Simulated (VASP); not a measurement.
# WS2: single point with HSE06

System: WS2, a slab with vacuum.

```
W S
1.0
     3.08490    0.00000    0.00000
    -1.54245    2.75423    0.00000
     0.00000    0.00000   30.83257
W S
1 2
Direct
  0.33439 0.66878 0.29190
  0.66614 0.33228 0.34301
  0.66614 0.33228 0.24079
```

This cell differs from its parent crystal: uniaxial x strain -3.0%.

| Property | Result |
| --- | --- |
| Program | VASP 6.6.1 |
| Task | single point |
| Functional | HSE06 |
| Potentials or basis | VASP PAW PBE potentials, release 64 (W_sv, S) |
| Cutoff | 520 eV |
| k mesh | 6 × 6 × 1 |
| Occupations | gaussian, width 0.01 eV |
| Spin | no spin polarisation |
| Dipole correction | yes |
| Grid for exact exchange (PRECFOCK) | Normal |
| Further INCAR settings | ALGO = Normal; EDIFF = 1e-07; NBANDS = 20 |
| Share of exact exchange | 0.25 |
| Screening parameter | 0.2079 1/Å |

- Largest force: 0.260 eV/Å
- Band gap on the k mesh: 2.53 eV

Forces in eV/Å, atoms in the order of the input:
```
W    0.000 -0.013  0.000
S    0.000  0.006 -0.259
S    0.000  0.006  0.259
```

Levels at points of the mesh, in eV from the valence-band top:
```tsv
k point	band 11	band 12	band 13	band 14	band 15	band 16
(0.00, 0.00, 0.00)	-1.87	-1.62	-0.26	3.63	3.66	3.85
(0.50, 0.00, 0.00)	-2.64	-1.55	-1.14	3.73	4.23	4.86
(0.00, 0.50, 0.00)	-2.77	-1.33	-1.19	3.74	4.18	5.02
```

Wall time 2.9 h on 1 thread of Oxide Virtual Turin-like Processor (shared host), peak memory 0.51 GiB.

Caveat: the cell differs from its parent crystal (uniaxial x strain -3.0%); the PAW data sets were made with another functional, which shifts forces and pressure a little; spin-orbit coupling is left out, which moves the levels of the heavy elements.
